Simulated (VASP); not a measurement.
# MoSe2 in VASP: further runs

The runs below take MoSe2 through single point, with r2SCAN.

Everything below comes from runs of VASP 6.6.1. Logs are shortened: lines on timing, memory, paths and dates and some standing lists are left out, and cuts for length are marked.

### Step 1. The cell of the first run

The cell holds a slab with vacuum, 3 atoms: a = 3.286 Å, b = 3.311 Å, c = 30.978 Å, α = 90.00°, β = 90.00°, γ = 119.75°.

### Step 2. Single point, r2SCAN (uniaxial x strain -1.0%)

Contents of POSCAR:

```
MoSe2
1.0
    3.2857368236      0.0000000000      0.0000000000
   -1.6428684118      2.8742743024      0.0000000000
    0.0000000000      0.0000000000     30.9777226384
Mo Se
1 2
Direct
    0.3337027919      0.6674055837      0.2905313636
    0.6664819374      0.3329638748      0.3440832581
    0.6664819374      0.3329638748      0.2369794691
```

Contents of INCAR.step1:

```
ALGO     = Normal         # electronic algorithm
DIPOL    = 0.5 0.5 0.291
EDIFF    = 1E-5           # SCF threshold, eV
ENCUT    = 440            # plane-wave cutoff, eV
GGA      = PE             # functional
GGA_COMPAT= F            
IDIPOL   = 3            
ISMEAR   = 0              # smearing method
LASPH    = T              # aspherical terms in the spheres
LCHARG   = F              # write CHGCAR
LDIPOL   = T            
LREAL    = F              # projectors in reciprocal space
LWAVE    = T              # write WAVECAR
NBANDS   = 20             # bands
NELM     = 120            # most SCF steps
NELMDL   = -8           
PREC     = Accurate       # precision mode
SIGMA    = 0.01           # smearing width, eV
```

Contents of INCAR.step2:

```
ALGO     = Normal         # electronic algorithm
DIPOL    = 0.5 0.5 0.291
EDIFF    = 1E-6           # SCF threshold, eV
ENCUT    = 440            # plane-wave cutoff, eV
GGA_COMPAT= F            
IDIPOL   = 3            
ISIF     = 2              # what is computed and relaxed
ISMEAR   = 0              # smearing method
ISTART   = 1            
LASPH    = T              # aspherical terms in the spheres
LCHARG   = F              # write CHGCAR
LDIPOL   = T            
LMIXTAU  = T            
LREAL    = F              # projectors in reciprocal space
LWAVE    = F              # write WAVECAR
METAGGA  = R2SCAN         # meta-GGA
NBANDS   = 20             # bands
NELM     = 120            # most SCF steps
PREC     = Accurate       # precision mode
SIGMA    = 0.01           # smearing width, eV
```

Contents of KPOINTS:

```
k-points
0
Gamma
  12 12 1
```

Potentials or basis: VASP PAW PBE potentials, release 64 (Mo_sv, Se).

Started as:

```console
cat potpaw_PBE.64/Mo_sv/POTCAR potpaw_PBE.64/Se/POTCAR > POTCAR
cp INCAR.step1 INCAR
mpirun -np 1 vasp_std > vasp.out
cp INCAR.step2 INCAR
mpirun -np 1 vasp_std > vasp.out
```

OUTCAR:

```text
EDIFF = 1E-6
   ENCUT = 440
   ISIF = 2
   ISMEAR = 0
   ISTART = 1
   LASPH = T
   LREAL = F
   METAGGA = R2SCAN
   NELM = 120
   PREC = Accurate

 ion  position               nearest neighbor table
   1  0.334  0.667  0.291-   2 2.52   3 2.52   2 2.52   3 2.52   2 2.53   3 2.53
   2  0.666  0.333  0.344-   1 2.52   1 2.52   1 2.53
   3  0.666  0.333  0.237-   1 2.52   1 2.52   1 2.53

  LATTYP: Found a base centered orthorhombic cell.
 ALAT       =     3.2857368236
 B/A-ratio  =     1.7495462703
 C/A-ratio  =     9.4279378725

  Lattice vectors:

 A1 = (   1.6428684118,  -2.8742743024,   0.0000000000)
 A2 = (   1.6428684118,   2.8742743024,   0.0000000000)
 A3 = (   0.0000000000,   0.0000000000,  30.9777226384)

Analysis of symmetry for initial positions (statically):
=====================================================================
 Subroutine PRICEL returns:
 Original cell was already a primitive cell.

 Routine SETGRP: Setting up the symmetry group for a
 base centered orthorhombic supercell.

 Subroutine GETGRP returns: Found  4 space group operations
 (whereof  2 operations were pure point group operations)
 out of a pool of  8 trial point group operations.

The static configuration has the point symmetry C_1h.
 The point group associated with its full space group is C_2v.

Analysis of symmetry for dynamics (positions and initial velocities):
=====================================================================
 Subroutine PRICEL returns:
 Original cell was already a primitive cell.

 Routine SETGRP: Setting up the symmetry group for a
 base centered orthorhombic supercell.

 Subroutine GETGRP returns: Found  4 space group operations
 (whereof  2 operations were pure point group operations)
 out of a pool of  8 trial point group operations.

The dynamic configuration has the point symmetry C_1h.
 The point group associated with its full space group is C_2v.

 Subroutine INISYM returns: Found  4 space group operations
 (whereof  2 operations are pure point group operations),
 and found     1 'primitive' translations

----------------------------------------------------------------------------------------

                                     Primitive cell

  volume of cell :     292.5570

  direct lattice vectors                    reciprocal lattice vectors
     3.285736824  0.000000000  0.000000000     0.304345738  0.173956953  0.000000000
    -1.642868412  2.874274302  0.000000000     0.000000000  0.347913906  0.000000000
     0.000000000  0.000000000 30.977722638     0.000000000  0.000000000  0.032281263

  length of vectors
     3.285736824  3.310659962 30.977722638     0.350552920  0.347913906  0.032281263

  position of ions in fractional coordinates (direct lattice)
     0.333702792  0.667405584  0.290531364
     0.666481937  0.332963875  0.344083258
     0.666481937  0.332963875  0.236979469

  ion indices of the primitive-cell ions
   primitive index   ion index
                 1           1
                 2           2
                 3           3

----------------------------------------------------------------------------------------

 KPOINTS: k-points

Automatic generation of k-mesh.
 Grid dimensions read from file:
 generate k-points for:   12   12    1

 Generating k-lattice:

  Cartesian coordinates                     Fractional coordinates (reciprocal lattice)
     0.025362145  0.014496413  0.000000000     0.083333333  0.000000000  0.000000000
     0.000000000  0.028992826  0.000000000     0.000000000  0.083333333  0.000000000
     0.000000000  0.000000000  0.032281263     0.000000000  0.000000000  1.000000000

  Length of vectors
     0.029212743  0.028992826  0.032281263

  Shift w.r.t. Gamma in fractional coordinates (k-lattice)
     0.000000000  0.000000000  0.000000000

 Subroutine IBZKPT returns following result:
 ===========================================

 Found     43 irreducible k-points:

 Following reciprocal coordinates:
            Coordinates               Weight
  0.000000  0.000000  0.000000      1.000000
  0.083333 -0.000000  0.000000      4.000000
  0.166667 -0.000000  0.000000      4.000000
  0.250000 -0.000000  0.000000      4.000000
  0.333333 -0.000000  0.000000      4.000000
  0.416667  0.000000  0.000000      4.000000
[... 16 lines left out ...]
  0.333333  0.166667  0.000000      4.000000
  0.416667  0.166667  0.000000      4.000000
 [... further k-points ...]
   k-points           NKPTS =     43   k-points in BZ     NKDIM =     43   number of bands    NBANDS=     20
   number of dos      NEDOS =    301   number of ions     NIONS =      3
   total plane-waves  NPLWV = 124416
   dimension x,y,z NGX =    24 NGY =   24 NGZ =  216
   dimension x,y,z NGXF=    48 NGYF=   48 NGZF=  432
   ions per type =               1   2
   NGX,Y,Z   is equivalent  to a cutoff of  12.14, 12.05, 11.59 a.u.
   NGXF,Y,Z  is equivalent  to a cutoff of  24.29, 24.10, 23.18 a.u.
 SYSTEM =  unknown system
   PREC   = accura    normal or accurate (medium, high low for compatibility)
   ISTART =      1    job   : 0-new  1-cont  2-samecut
   ICHARG =      0    charge: 1-file 2-atom 10-const
   ISPIN  =      1    spin polarized calculation?
   LNONCOLLINEAR =      F non collinear calculations
   LSORBIT =      F    spin-orbit coupling
   LASPH  =      T    aspherical Exc in radial PAW
   ENCUT  =  440.0 eV  32.34 Ry    5.69 a.u.   5.62  5.66 52.98*2*pi/ulx,y,z
   NELM   =    120;   NELMIN=  2; NELMDL=  0     # of ELM steps
   EDIFF  = 0.1E-05   stopping-criterion for ELM
   LREAL  =      F    real-space projection
   EDIFFG = 0.1E-04   stopping-criterion for IOM
   NSW    =      0    number of steps for IOM
   IBRION =     -1    ionic relax: 0-MD 1-quasi-New 2-CG
   NFREE  =      0    steps in history (QN), initial steepest desc. (CG)
   ISIF   =      2    stress and relaxation
   ISYM   =      2    0-nonsym 1-usesym 2-fastsym
   POTIM  = 0.5000    time-step for ionic-motion
   TEBEG  =    0.0;   TEEND  =   0.0 temperature during run
   PSTRESS=    0.0 pullay stress
   NELECT =      26.0000    total number of electrons
   NUPDOWN=      -1.0000    fix difference up-down
   EMIN   =  10.00;   EMAX   =-10.00  energy-range for DOS
   EFERMI =   0.00;   METHOD = LEGACY
   ISMEAR =     0;   SIGMA  =   0.01  broadening in eV -4-tet -1-fermi 0-gaus
   EFERMI_NEDOS =   21; number of points for ismear=-14 and -15
   IALGO  =     38    algorithm
   IMIX   =      4    mixing-type and parameters
     AMIX     =   0.40;   BMIX     =  1.00
     AMIX_MAG =   1.60;   BMIX_MAG =  1.00
  volume/ion in A,a.u.               =      97.52       658.09
  Fermi-wavevector in a.u.,A,eV,Ry     =   0.730571  1.380579  7.261893  0.533734
  Thomas-Fermi vector in A             =   1.822574
   LORBIT       =      0    0 simple, 1 ext, 2 COOP (PROOUT), +10 PAW based schemes
   METAGGA = R2SCAN    functional components
   LHFCALC =     F    Hartree Fock is set to
   AEXX    =    0.0000 exact exchange contribution
   IVDW    =     0    specifies the selected vdW correction
   LEPSILON=     F    determine dielectric tensor
   LRPA    =     F    only Hartree local field effects (RPA)
 non-spin polarized calculation
 Gauss-broadening in eV      SIGMA  =   0.01
  energy-cutoff  :      440.00
  volume of cell :      292.56
 maximum number of plane-waves:      6177
   NGX = 11   NGY = 11   NGZ =105

 dipolmoment           0.000000      0.000000      0.000001 electrons x Angstroem

 number of electron      26.0000001 magnetization

 dipolmoment           0.000000      0.000000     -0.000000 electrons x Angstroem

 Free energy of the ion-electron system (eV)
  ---------------------------------------------------
  ext. energy  EPLUGINS =         0.00000000
  ---------------------------------------------------
  free energy    TOTEN  =       -56.89829215 eV

  energy without entropy =      -56.89829215  energy(sigma->0) =      -56.89829215

 E-fermi :  -3.0650     XC(G=0):  -2.5814

 val. band max:       -3.1825681999   @ k =   0.3333   0.3333   0.0000
 cond. band min:      -1.6046842395   @ k =   0.3333   0.3333   0.0000
 fundamental gap:      1.5778839604
 Fermi energy:        -3.0649714700

 k-point     1 :       0.0000    0.0000    0.0000
  band No.  band energies     occupation
      1     -65.9529      2.00000
      2     -39.3806      2.00000
      3     -39.2135      2.00000
      4     -39.1977      2.00000
      5     -18.0403      2.00000
      6     -16.9381      2.00000
[... 12 lines left out ...]
     19       2.3524      0.00000
     20       2.4886      0.00000

 k-point     2 :       0.0833   -0.0000    0.0000
  band No.  band energies     occupation
      1     -65.9511      2.00000
      2     -39.3765      2.00000
      3     -39.2245      2.00000
      4     -39.2101      2.00000
      5     -17.9404      2.00000
      6     -16.8849      2.00000
[... 12 lines left out ...]
     19       2.4839      0.00000
     20       2.6360      0.00000

 k-point     3 :       0.1667   -0.0000    0.0000
  band No.  band energies     occupation
      1     -65.9463      2.00000
      2     -39.3655      2.00000
      3     -39.2728      2.00000
      4     -39.2253      2.00000
      5     -17.6547      2.00000
      6     -16.7331      2.00000
[... 12 lines left out ...]
     19       2.8698      0.00000
     20       3.0292      0.00000

 k-point     4 :       0.2500   -0.0000    0.0000
  band No.  band energies     occupation
      1     -65.9397      2.00000
      2     -39.3503      2.00000
      3     -39.3421      2.00000
      4     -39.2421      2.00000
      5     -17.2274      2.00000
      6     -16.5077      2.00000
[... 12 lines left out ...]
     19       3.4920      0.00000
     20       3.6499      0.00000

 k-point     5 :       0.3333   -0.0000    0.0000
  band No.  band energies     occupation
      1     -65.9331      2.00000
      2     -39.4109      2.00000
      3     -39.3351      2.00000
      4     -39.2584      2.00000
      5     -16.7417      2.00000
      6     -16.2562      2.00000
[... 12 lines left out ...]
     19       4.2769      0.00000
     20       4.5084      0.00000
[... 353 lines left out ...]
      6     -16.3984      2.00000
[... 12 lines left out ...]
     19       3.8506      0.00000
     20       4.0229      0.00000

 k-point    22 :       0.2500    0.1667    0.0000
  band No.  band energies     occupation
      1     -65.9312      2.00000
      2     -39.4116      2.00000
      3     -39.3302      2.00000
      4     -39.2851      2.00000
      5     -16.5699      2.00000
      6     -16.1671      2.00000
[... 12 lines left out ...]
     19       4.6437      0.00000
     20       4.8626      0.00000

 k-point    23 :       0.3333    0.1667    0.0000
  band No.  band energies     occupation
      1     -65.9269      2.00000
      2     -39.4441      2.00000
      3     -39.3204      2.00000
      4     -39.3075      2.00000
      5     -16.2030      2.00000
      6     -15.9760      2.00000
[... 12 lines left out ...]
     19       5.3506      0.00000
     20       5.4369      0.00000

 k-point    24 :       0.4167    0.1667    0.0000
  band No.  band energies     occupation
      1     -65.9252      2.00000
      2     -39.4567      2.00000
      3     -39.3166      2.00000
      4     -39.3160      2.00000
      5     -16.0521      2.00000
      6     -15.8968      2.00000
[... 12 lines left out ...]
     19       5.8683      0.00000
     20       5.8791      0.00000

 [... further k-points ...]

------------------------ aborting loop because EDIFF is reached ----------------------------------------

 vacuum level on the upper side and lower side of the slab       (xc-potential included)        -0.005        -0.003

  FORCE on cell =-STRESS in cart. coord.  units (eV):
  Direction    XX          YY          ZZ          XY          YZ          ZX
  --------------------------------------------------------------------------------------
  -------------------------------------------------------------------------------------
  Total        0.7650754      0.2089592      0.0752955      0.0000000      0.0000000      0.0000000
  in kB        4.1899067      1.1443572      0.4123528      0.0000000      0.0000000      0.0000000
  external PRESSURE =       1.9155389 kB  Pullay stress =       0.0000000 kB

 VOLUME and BASIS-vectors are now :
 -----------------------------------------------------------------------------
  energy-cutoff  :      440.00
  volume of cell :      292.56
      direct lattice vectors                 reciprocal lattice vectors
     3.285736824  0.000000000  0.000000000     0.304345738  0.173956953  0.000000000
    -1.642868412  2.874274302  0.000000000     0.000000000  0.347913906  0.000000000
     0.000000000  0.000000000 30.977722638     0.000000000  0.000000000  0.032281263

 POSITION                                       TOTAL-FORCE (eV/Angst)
 -----------------------------------------------------------------------------------
      0.00000      1.91831      9.00000         0.000000      0.004865      0.000000
      1.64287      0.95703     10.65892        -0.000000     -0.002432      0.037420
      1.64287      0.95703      7.34108        -0.000000     -0.002432     -0.037420
 -----------------------------------------------------------------------------------
    total drift:                               -0.000000     -0.000163      0.000002

  FREE ENERGIE OF THE ION-ELECTRON SYSTEM (eV)
  ---------------------------------------------------
  free  energy   TOTEN  =       -56.8982921465 eV

  energy  without entropy=      -56.8982921465  energy(sigma->0) =      -56.89829215

 vacuum level on the upper side and lower side of the slab         2.358         2.360
```

Run time: 17 min. Hardware: 1 thread of Intel Xeon Platinum 8259CL at 2.50GHz (Skylake/Cascade Lake), shared host; peak memory 0.49 GiB.

Results:

* Free energy: -56.8983 eV
* Largest force: 0.037 eV/Å
* Band gap on the k mesh: 1.58 eV

Forces on the atoms (eV/Å):
```
Mo   0.000  0.005  0.000
Se   0.000 -0.002  0.037
Se   0.000 -0.002 -0.037
```

Caveat: the cell differs from its parent crystal (uniaxial x strain -1.0%); the PAW data sets were made with another functional, which shifts forces and pressure a little.

(Part 1 of 2 ends here.)
